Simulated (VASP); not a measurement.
Here is a VASP 6.6.1 calculation.

Contents of INCAR:

```
SYSTEM = KI
  ALGO = Normal
  EDIFF = 1E-6
  ENCUT = 500
  GGA = PE
  GGA_COMPAT = .False.
  ISIF = 2
  ISMEAR = 0
  IVDW = 12
  LASPH = .True.
  LCHARG = .False.
  LREAL = .False.
  LWAVE = .False.
  NBANDS = 15
  NELM = 120
  PREC = Accurate
  SIGMA = 0.05
```

The input KPOINTS:

```
k-points
0
Gamma
  4 4 4
  0 0 0
```

File POSCAR:

```
KI
1.0
    0.0000000000      3.5017951933      3.5017951933
    3.5017951933      0.0000000000      3.5017951933
    3.5017951933      3.5017951933      0.0000000000
K I
1 1
Direct
    0.0000000000      0.0000000000      0.0000000000
    0.5000000000      0.5000000000      0.5000000000
```

Potentials or basis: VASP PAW PBE potentials, release 64 (K_sv, I).

The run is started by

```bash
$ cat potpaw_PBE.64/K_sv/POTCAR potpaw_PBE.64/I/POTCAR > POTCAR
$ mpirun -np 1 vasp_std > vasp.out
```

Question: What does it give for the pressure?

Answer: 0.1 GPa.

Question: Predict the band gap on the k mesh.

Answer: 4.02 eV.

Question: What does it give for the dispersion energy per atom?

Answer: -0.234 eV.

Caveat: spin-orbit coupling is left out, which moves the levels of the heavy elements.

Time and hardware: the PBE+D3(BJ) single point behind this (2 atoms in its input) took 11 s of wall time on one MPI rank of Intel Xeon (Emerald Rapids). The host was shared with other jobs, which can slow a run.
